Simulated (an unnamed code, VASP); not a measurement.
SnO: VASP beside the unnamed code

```xyz
8
Lattice="3.9359 0.0000 0.0000 0.0000 3.3769 0.0000 0.0000 0.0000 22.8282" Properties=species:S:1:pos:R:3 pbc="T T T"
Sn    0.5069    0.8442    7.1641
Sn    2.4748    2.5327    4.5000
Sn   -0.1491    0.2814   13.8282
Sn    1.8188    1.9699   11.1641
O     1.6972    2.5327    6.4980
O    -0.2707    0.8442    5.1661
O     1.0412    1.9699   13.1621
O    -0.9267    0.2814   11.8301
```

Alike in both runs: task single point; functional PBE; dispersion D3(BJ); k mesh 7 × 8 × 1; occupations gaussian, width 0.05 eV; no spin polarisation.

|  | VASP | unnamed code |
| --- | --- | --- |
| version | VASP 6.6.1 | unnamed code |
| potentials or method | VASP PAW PBE potentials, release 64 (Sn_d, O), cutoff 520 eV | scalar-relativistic, plane waves, PAW |
| valence electrons in the cell | 80 | 80 |

```csv
,VASP,unnamed code,unnamed code less VASP
gap on the k mesh at the Fermi level (eV),2.32,2.33,+0.018
least direct gap on the mesh (eV),2.55,2.56,+0.014
rms of the force components (eV/Å),0.056,0.028,-0.0278
```

The unnamed code's warnings: xc potential rough in thin density.

How long it took:

|  | VASP | unnamed code |
| --- | --- | --- |
| wall time | not given | 65 s |
| run on | 1 core | 1 thread |
| processor | Intel Xeon 8259CL | Arm Neoverse V1 |
| launch command | `mpirun -np 1 vasp_std > vasp.out` | `dft run input.yaml --threads 1 --pin off --max-ram 3072MiB --backend cpu --events-out ev --progress --plain --runs-dir out` |

Each time is that of a single run on a shared host, so it is rough. A run may also have computed things that aren't shown. The unnamed code was a development build.
